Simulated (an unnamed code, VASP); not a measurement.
## Pt in VASP and in the unnamed code

File INCAR:

```
SYSTEM = Pt
ALGO = Normal ; EDIFF = 1E-6
ENCUT = 520 ; GGA = CA
ISIF = 2 ; ISMEAR = -1
LASPH = .True. ; LCHARG = .False.
LREAL = .False. ; LWAVE = .False.
NBANDS = 11 ; NELM = 60
PREC = Accurate ; SIGMA = 0.1
```

Contents of KPOINTS:

```
k-points
0
Gamma
  5 5 5
  0 0 0
```

POSCAR

```
Pt
1.0
    0.0000000000      1.9474302061      1.9474302061
    1.9474302061      0.0000000000      1.9474302061
    1.9474302061      1.9474302061      0.0000000000
Pt
1
Direct
    0.0000000000      0.0000000000      0.0000000000
```

Input for the unnamed code:

```yaml
crystal:
  lattice:
    - [0.0, 1.9474302061, 1.9474302061]
    - [1.9474302061, 0.0, 1.9474302061]
    - [1.9474302061, 1.9474302061, 0.0]
  atoms:
    - { symbol: Pt, position: [0.0, 0.0, 0.0] }
hamiltonian:
  xc: lda
  pseudopotentials:
    kind: paw
    paw:
      Pt: "pseudopotentials/Pt.paw"
basis:
  ecutwfc: 420
  fft_grid_basis: typed
kpoints:
  mp_grid: { grid: [5, 5, 5], shift: [0, 0, 0] }
magnetization:
  spin_polarized: false
scf:
  occupations: { method: fermi_dirac, width: 0.1 }
  lower_state_search: "off"
output:
  stress: true
  write_density: true
  write_potential: true
  elf: true
  volumetric_format: npy
```

Alike in both runs: task single point; functional LDA; k mesh 5 × 5 × 5; occupations fermi-dirac, width 0.1 eV; no spin polarisation.

```csv
,VASP,unnamed code
version,VASP 6.6.1,unnamed code
potentials or method,"VASP PAW LDA potentials, release 64 (Pt), cutoff 520 eV","plane waves (420 eV) with PAW, scalar-relativistic"
valence electrons in the cell,10,18
```

```csv
,VASP,unnamed code,unnamed code less VASP
pressure (GPa),6.5,5.7,-0.77
```

LDA's correlation is that of Perdew and Zunger in VASP and of Perdew and Wang (1992) in the unnamed code. VASP's potentials hold 10 valence electrons a cell and the unnamed code's 18, so a difference there can come from the potentials and not from the codes.

The k mesh is coarse, so the values compare programs but aren't converged. Neither program's run includes spin-orbit coupling.

Time and hardware:

- unnamed code: 0.31 s of wall time on 2 threads of an Arm Neoverse V2, started by `dft run input.yaml --threads 2 --pin off --max-ram 5120MiB --backend cpu --events-out ev --progress --plain --runs-dir out`.

Each run was timed once on a host shared with other jobs, which can slow it. A time includes anything else that the run computed. The unnamed code was a development build.
